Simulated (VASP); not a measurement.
# Sr4Ti3BiO12 (a cell with a defect) in VASP: settings compared

The runs below take Sr4Ti3BiO12 (a cell with a defect) through single point, with PBEsol, HSE06.

Program: VASP 6.6.1. These are calculated values, not measurements. Logs are shortened: lines on timing, memory, paths and dates and some standing lists are left out, and cuts for length are marked.

## Step 1: The cell of the first run

The cell holds a defect, 40 atoms: a = 7.783 Å, b = 7.783 Å, c = 7.783 Å, α = 90.00°, β = 90.00°, γ = 90.00°.

## Step 2: Single point, PBEsol

Input file INCAR:

```
PREC = Accurate ; ENCUT = 520
EDIFF = 1E-6 ; ISMEAR = -1
SIGMA = 0.05 ; LREAL = Auto
LASPH = True ; NELM = 120
ALGO = Normal ; ISIF = 2
LWAVE = False ; LCHARG = True
GGA = PS ; LELF = True
LVHAR = True ; ISYM = -1
NBANDS = 189 ; GGA_COMPAT = False
```

Input file KPOINTS:

```
explicit points
1
Reciprocal
  0.25000000   0.25000000   0.25000000 1
```

Input file POSCAR:

```
Sr4Ti3BiO12
1.0
    7.7828210000      0.0000000000      0.0000000000
    0.0000000000      7.7828210000      0.0000000000
    0.0000000000      0.0000000000      7.7828210000
Sr Bi Ti O
8 2 6 24
Direct
    0.9873950000      0.9876850000      0.0005180000
    0.9774330000      0.9776560000      0.4919130000
    0.9874150000      0.5100920000      0.9966120000
    0.9889560000      0.5123710000      0.4965860000
    0.5098180000      0.9869090000      0.9968660000
    0.5121870000      0.9892270000      0.4969040000
    0.5214700000      0.5218710000      0.9905380000
    0.5129430000      0.5134950000      0.5031380000
    0.2533600000      0.2538940000      0.2529320000
    0.2477160000      0.2482310000      0.7517040000
    0.2486710000      0.7463250000      0.2364470000
    0.2489780000      0.7546490000      0.7360630000
    0.7458790000      0.2488500000      0.2364770000
    0.7542080000      0.2493180000      0.7360470000
    0.7469260000      0.7470970000      0.2476230000
    0.7509790000      0.7513270000      0.7480620000
    0.3055590000      0.3078430000      0.0041430000
    0.1912020000      0.1928610000      0.4990440000
    0.2460920000      0.6920390000      0.0065030000
    0.2551390000      0.8066030000      0.5044600000
    0.6910540000      0.2462800000      0.0066000000
    0.8057450000      0.2552380000      0.5043900000
    0.7561000000      0.7563190000      0.9987850000
    0.7445620000      0.7449170000      0.4983080000
    0.9844050000      0.2548530000      0.1976410000
    0.9783560000      0.2504770000      0.8206850000
    0.9979180000      0.7490800000      0.2540840000
    0.9974860000      0.7521120000      0.7437630000
    0.5184010000      0.2503670000      0.3234770000
    0.5171410000      0.2464920000      0.6949140000
    0.5024180000      0.7487340000      0.2428290000
    0.5028350000      0.7515060000      0.7544910000
    0.2536930000      0.9852220000      0.1976170000
    0.2507150000      0.9790290000      0.8206940000
    0.2503420000      0.5191460000      0.3234960000
    0.2452780000      0.5177800000      0.6947900000
    0.7491250000      0.9982870000      0.2540280000
    0.7510260000      0.9978550000      0.7437190000
    0.7475990000      0.5026770000      0.2429230000
    0.7516870000      0.5031480000      0.7544460000
```

Potentials or basis: VASP PAW PBE potentials, release 64 (Sr_sv, Bi_d, Ti_sv, O).

Launch:

```console
> cat potpaw_PBE.64/Sr_sv/POTCAR potpaw_PBE.64/Bi_d/POTCAR potpaw_PBE.64/Ti_sv/POTCAR potpaw_PBE.64/O/POTCAR > POTCAR
> mpirun -np 1 vasp_std > vasp.out
```

OUTCAR:

```text
PREC = Accurate
   ENCUT = 520
   EDIFF = 1E-6
   ISMEAR = -1
   LREAL = Auto
   LASPH = True
   NELM = 120
   ISIF = 2
   GGA = PS
   ISYM = -1

 ion  position               nearest neighbor table
   1  0.987  0.988  0.001-  26 2.48  34 2.48  23 2.55  33 2.58  25 2.58  37 2.71  27 2.71  28 2.71
                            38 2.72  19 3.06  21 3.06  16 3.26  15 3.27  11 3.32  13 3.32  12 3.42
   2  0.977  0.978  0.492-  18 2.36  20 2.54  22 2.54  24 2.56  37 2.57  27 2.57  28 2.64  38 2.64
                            33 3.14  25 3.15  15 3.17  16 3.19  26 3.33  34 3.33  12 3.33  14 3.33
   3  0.987  0.510  0.997-  26 2.44  19 2.46  25 2.53  23 2.63  40 2.63  39 2.68  28 2.73  27 2.74
                            17 2.93  21 3.09  36 3.09  16 3.26  35 3.27  15 3.27  11 3.32  13 3.34
   4  0.989  0.512  0.497-  35 2.44  22 2.46  36 2.52  24 2.63  27 2.64  28 2.68  39 2.73  40 2.73
                            18 2.94  25 3.07  20 3.09  26 3.24  15 3.26  16 3.27  14 3.32  12 3.34
   5  0.510  0.987  0.997-  34 2.44  21 2.46  33 2.53  23 2.63  32 2.63  31 2.67  38 2.72  37 2.74
                            17 2.96  19 3.08  30 3.10  16 3.26  29 3.27  15 3.27  13 3.32  11 3.33
   6  0.512  0.989  0.497-  29 2.44  20 2.45  30 2.53  24 2.62  37 2.64  38 2.67  31 2.72  32 2.73
                            18 2.96  33 3.08  22 3.08  34 3.24  15 3.26  16 3.27  12 3.32  14 3.33
   7  0.521  0.522  0.991-  17 2.37  21 2.52  19 2.52  32 2.57  40 2.57  23 2.58  39 2.64  31 2.64
                            30 3.14  36 3.15  16 3.15  15 3.19  35 3.34  29 3.34  11 3.35  13 3.35
   8  0.513  0.513  0.503-  35 2.48  29 2.48  24 2.55  30 2.56  36 2.56  32 2.70  40 2.70  39 2.73
                            31 2.73  20 3.04  22 3.04  16 3.24  15 3.25  12 3.32  14 3.32  11 3.44
   9  0.253  0.254  0.253-  17 2.02  18 2.03  29 2.13  33 2.13  35 2.14  25 2.14   4 3.45   6 3.45
                             8 3.46   3 3.50   5 3.50   1 3.53   2 3.56   7 3.59  10 3.88  10 3.90
  10  0.248  0.248  0.752-  18 2.06  17 2.07  30 2.14  36 2.14  34 2.16  26 2.16   3 3.45   5 3.46
                             1 3.46   4 3.50   6 3.50   8 3.50   7 3.54   2 3.60   9 3.88   9 3.90
  11  0.249  0.746  0.236-  19 1.84  33 1.88  35 1.89  27 1.96  31 1.98  20 2.14   3 3.32   1 3.32
                             5 3.33   7 3.35   4 3.39   2 3.41   8 3.44   6 3.45
  12  0.249  0.755  0.736-  20 1.85  34 1.87  36 1.87  28 1.96  32 1.98  19 2.16   6 3.32   8 3.32
                             2 3.33   4 3.34   5 3.39   1 3.42   7 3.42   3 3.45
  13  0.746  0.249  0.236-  21 1.84  25 1.88  29 1.90  37 1.96  39 1.98  22 2.14   5 3.32   1 3.32
                             3 3.34   7 3.35   6 3.39   2 3.41   8 3.44   4 3.45
  14  0.754  0.249  0.736-  22 1.85  26 1.86  30 1.87  38 1.96  40 1.98  21 2.16   4 3.32   8 3.32
                             2 3.33   6 3.33   3 3.39   1 3.42   7 3.42   5 3.45
  15  0.747  0.747  0.248-  39 1.90  31 1.90  23 1.94  24 1.95  27 1.95  37 1.96   2 3.17   7 3.19
                             8 3.25   4 3.26   6 3.26   5 3.27   1 3.27   3 3.27
  16  0.751  0.751  0.748-  28 1.92  38 1.92  32 1.93  40 1.93  24 1.95  23 1.95   7 3.15   2 3.19
                             8 3.24   1 3.26   5 3.26   3 3.26   6 3.27   4 3.27
  17  0.306  0.308  0.004-   9 2.02  10 2.07   7 2.37   3 2.93   5 2.96   1 3.51
  18  0.191  0.193  0.499-   9 2.03  10 2.06   2 2.36   4 2.94   6 2.96   8 3.54
  19  0.246  0.692  0.007-  11 1.84  12 2.16   3 2.46   7 2.52   1 3.06   5 3.08
  20  0.255  0.807  0.504-  12 1.85  11 2.14   6 2.45   2 2.54   8 3.04   4 3.09
  21  0.691  0.246  0.007-  13 1.84  14 2.16   5 2.46   7 2.52   1 3.06   3 3.09
  22  0.806  0.255  0.504-  14 1.85  13 2.14   4 2.46   2 2.54   8 3.04   6 3.08
[... 16 lines left out ...]
  39  0.748  0.503  0.243-  15 1.90  13 1.98   7 2.64   3 2.68   4 2.73   8 2.73
  40  0.752  0.503  0.754-  16 1.93  14 1.98   7 2.57   3 2.63   8 2.70   4 2.73

IMPORTANT INFORMATION: All symmetrisations will be switched off!
NOSYMM: (Re-)initialisation of all symmetry stuff for point group C_1.

----------------------------------------------------------------------------------------

                                     Primitive cell

  volume of cell :     471.4234

  direct lattice vectors                    reciprocal lattice vectors
     7.782821000  0.000000000  0.000000000     0.128488115  0.000000000  0.000000000
     0.000000000  7.782821000  0.000000000     0.000000000  0.128488115  0.000000000
     0.000000000  0.000000000  7.782821000     0.000000000  0.000000000  0.128488115

  length of vectors
     7.782821000  7.782821000  7.782821000     0.128488115  0.128488115  0.128488115

  position of ions in fractional coordinates (direct lattice)
     0.987395000  0.987685000  0.000518000
     0.977433000  0.977656000  0.491913000
     0.987415000  0.510092000  0.996612000
     0.988956000  0.512371000  0.496586000
     0.509818000  0.986909000  0.996866000
     0.512187000  0.989227000  0.496904000
[... 32 lines left out ...]
     0.747599000  0.502677000  0.242923000
     0.751687000  0.503148000  0.754446000

  ion indices of the primitive-cell ions
   primitive index   ion index
                 1           1
                 2           2
                 3           3
                 4           4
                 5           5
                 6           6
[... 32 lines left out ...]
                39          39
                40          40

----------------------------------------------------------------------------------------

 KPOINTS: explicit points

Read explicit list of k-points.

 Found      1 k-points:

 Following reciprocal coordinates:
            Coordinates               Weight
  0.250000  0.250000  0.250000      1.000000
   k-points           NKPTS =      1   k-points in BZ     NKDIM =      1   number of bands    NBANDS=    189
   number of dos      NEDOS =    301   number of ions     NIONS =     40
   total plane-waves  NPLWV = 216000
   dimension x,y,z NGX =    60 NGY =   60 NGZ =   60
   dimension x,y,z NGXF=   120 NGYF=  120 NGZF=  120
   ions per type =               8   2   6  24
   NGX,Y,Z   is equivalent  to a cutoff of  12.82, 12.82, 12.82 a.u.
   NGXF,Y,Z  is equivalent  to a cutoff of  25.63, 25.63, 25.63 a.u.
 SYSTEM =  unknown system
   PREC   = accura    normal or accurate (medium, high low for compatibility)
   ISTART =      0    job   : 0-new  1-cont  2-samecut
   ICHARG =      2    charge: 1-file 2-atom 10-const
   ISPIN  =      1    spin polarized calculation?
   LNONCOLLINEAR =      F non collinear calculations
   LSORBIT =      F    spin-orbit coupling
   LASPH  =      T    aspherical Exc in radial PAW
   ENCUT  =  520.0 eV  38.22 Ry    6.18 a.u.  14.47 14.47 14.47*2*pi/ulx,y,z
   NELM   =    120;   NELMIN=  2; NELMDL= -5     # of ELM steps
   EDIFF  = 0.1E-05   stopping-criterion for ELM
   LREAL  =      T    real-space projection
   EDIFFG = 0.1E-04   stopping-criterion for IOM
   NSW    =      0    number of steps for IOM
   IBRION =     -1    ionic relax: 0-MD 1-quasi-New 2-CG
   NFREE  =      0    steps in history (QN), initial steepest desc. (CG)
   ISIF   =      2    stress and relaxation
   ISYM   =     -1    0-nonsym 1-usesym 2-fastsym
   POTIM  = 0.5000    time-step for ionic-motion
   TEBEG  =    0.0;   TEEND  =   0.0 temperature during run
   PSTRESS=    0.0 pullay stress
   NELECT =     326.0000    total number of electrons
   NUPDOWN=      -1.0000    fix difference up-down
   EMIN   =  10.00;   EMAX   =-10.00  energy-range for DOS
   EFERMI =   0.00;   METHOD = LEGACY
   ISMEAR =    -1;   SIGMA  =   0.05  broadening in eV -4-tet -1-fermi 0-gaus
   EFERMI_NEDOS =   21; number of points for ismear=-14 and -15
   IALGO  =     38    algorithm
   IMIX   =      4    mixing-type and parameters
     AMIX     =   0.40;   BMIX     =  1.00
     AMIX_MAG =   1.60;   BMIX_MAG =  1.00
  volume/ion in A,a.u.               =      11.79        79.53
  Fermi-wavevector in a.u.,A,eV,Ry     =   1.447695  2.735746 28.515362  2.095820
  Thomas-Fermi vector in A             =   2.565620
   LORBIT       =      0    0 simple, 1 ext, 2 COOP (PROOUT), +10 PAW based schemes
   GGA     = PS    functional components
   LHFCALC =     F    Hartree Fock is set to
   AEXX    =    0.0000 exact exchange contribution
   IVDW    =     0    specifies the selected vdW correction
   LEPSILON=     F    determine dielectric tensor
   LRPA    =     F    only Hartree local field effects (RPA)
 non-spin polarized calculation
  energy-cutoff  :      520.00
  volume of cell :      471.42
 maximum number of plane-waves:     12704
 NGX is ok and might be reduce to    60

 number of electron     325.9999999 magnetization

 Free energy of the ion-electron system (eV)
  ---------------------------------------------------
  ext. energy  EPLUGINS =         0.00000000
  ---------------------------------------------------
  free energy    TOTEN  =      -311.19349229 eV

  energy without entropy =     -311.19341123  energy(sigma->0) =     -311.19345176

 E-fermi :   6.4555     XC(G=0): -11.7245

 val. band max:        5.9436342390   @ k =   0.2500   0.2500   0.2500
 cond. band min:       6.9689337009   @ k =   0.2500   0.2500   0.2500
 fundamental gap:      1.0252994619
 Fermi energy:         6.4554787391

 k-point     1 :       0.2500    0.2500    0.2500
  band No.  band energies     occupation
      1     -51.5593      2.00000
      2     -51.5296      2.00000
      3     -51.2447      2.00000
      4     -51.2369      2.00000
      5     -51.0901      2.00000
      6     -51.0845      2.00000
[... 167 lines left out ...]
    174       8.4667      0.00000
    175       8.5323      0.00000
 [bands above 175 left out]

------------------------ aborting loop because EDIFF is reached ----------------------------------------

  FORCE on cell =-STRESS in cart. coord.  units (eV):
  Direction    XX          YY          ZZ          XY          YZ          ZX
  --------------------------------------------------------------------------------------
  -------------------------------------------------------------------------------------
  Total       41.3753788     41.3805391     38.0102225      1.7133181     -1.5327848     -1.4394014
  in kB      140.6181692    140.6357069    129.1813647      5.8228749     -5.2093152     -4.8919430
  external PRESSURE =     136.8117469 kB  Pullay stress =       0.0000000 kB

 VOLUME and BASIS-vectors are now :
 -----------------------------------------------------------------------------
  energy-cutoff  :      520.00
  volume of cell :      471.42
      direct lattice vectors                 reciprocal lattice vectors
     7.782821000  0.000000000  0.000000000     0.128488115  0.000000000  0.000000000
     0.000000000  7.782821000  0.000000000     0.000000000  0.128488115  0.000000000
     0.000000000  0.000000000  7.782821000     0.000000000  0.000000000  0.128488115

 POSITION                                       TOTAL-FORCE (eV/Angst)
 -----------------------------------------------------------------------------------
      7.68472      7.68698      0.00403        -0.019792     -0.015130      0.012130
      7.60719      7.60892      3.82847         0.000209      0.008376      0.008565
      7.68487      3.96995      7.75645        -0.012153      0.011356      0.014806
      7.69687      3.98769      3.86484        -0.009064     -0.009596     -0.000593
      3.96782      7.68094      7.75843         0.017004      0.018528      0.018756
      3.98626      7.69898      3.86731         0.002571      0.011602     -0.004311
[... 32 lines left out ...]
      5.81843      3.91225      1.89063         0.001840     -0.007133      0.005975
      5.85025      3.91591      5.87172         0.003966     -0.012895     -0.004336
 -----------------------------------------------------------------------------------
    total drift:                               -0.013014      0.005714     -0.036514

  FREE ENERGIE OF THE ION-ELECTRON SYSTEM (eV)
  ---------------------------------------------------
  free  energy   TOTEN  =      -311.1934922912 eV

  energy  without entropy=     -311.1934112284  energy(sigma->0) =     -311.19345176
```

It took 2.5 min on 1 thread of Intel Xeon 6975P-C (Granite Rapids), shared host; peak memory 0.53 GiB.

Results:

```yaml
Free_energy: -311.1935 eV
Pressure: 13.7 GPa
Largest_force: 0.068 eV/Å
Band_gap_on_the_k_mesh: 1.03 eV
```

Forces in eV/Å, atoms in the order of the input:
```
Sr  -0.020 -0.015  0.012
Sr   0.000  0.008  0.009
Sr  -0.012  0.011  0.015
Sr  -0.009 -0.010 -0.001
Sr   0.017  0.019  0.019
Sr   0.003  0.012 -0.004
Sr   0.004 -0.016  0.007
Sr   0.004 -0.010  0.003
Bi   0.012  0.006  0.017
Bi   0.009 -0.002 -0.018
Ti   0.000  0.022  0.041
Ti  -0.007 -0.017  0.027
Ti  -0.001  0.000  0.027
Ti  -0.037 -0.001  0.037
Ti   0.028  0.023 -0.002
Ti   0.009 -0.008  0.020
O   -0.025 -0.026 -0.023
O    0.027  0.023  0.018
O    0.010  0.012 -0.065
O   -0.012 -0.022 -0.055
O    0.009  0.007 -0.068
O   -0.014 -0.009 -0.049
O    0.002  0.004 -0.003
O    0.001  0.001  0.003
O    0.039 -0.003  0.017
O    0.038 -0.002 -0.015
O    0.008 -0.001 -0.004
O    0.020 -0.002  0.004
O   -0.023  0.007 -0.006
O   -0.032  0.001  0.016
O   -0.033 -0.005  0.006
O   -0.025  0.006 -0.006
O    0.001  0.010  0.018
O   -0.005  0.032 -0.018
O    0.009 -0.011 -0.011
O    0.004 -0.024  0.022
O   -0.001 -0.007  0.000
O   -0.003  0.010  0.007
O    0.002 -0.007  0.006
O    0.004 -0.013 -0.004
```

Stress tensor (GPa, compression positive):
```
14.06  0.58 -0.49
 0.58 14.06 -0.52
-0.49 -0.52 12.92
```

Caveat: the PAW data sets were made with another functional, which shifts forces and pressure a little; spin-orbit coupling is left out, which moves the levels of the heavy elements.

(Continued in part 2 of 2.)
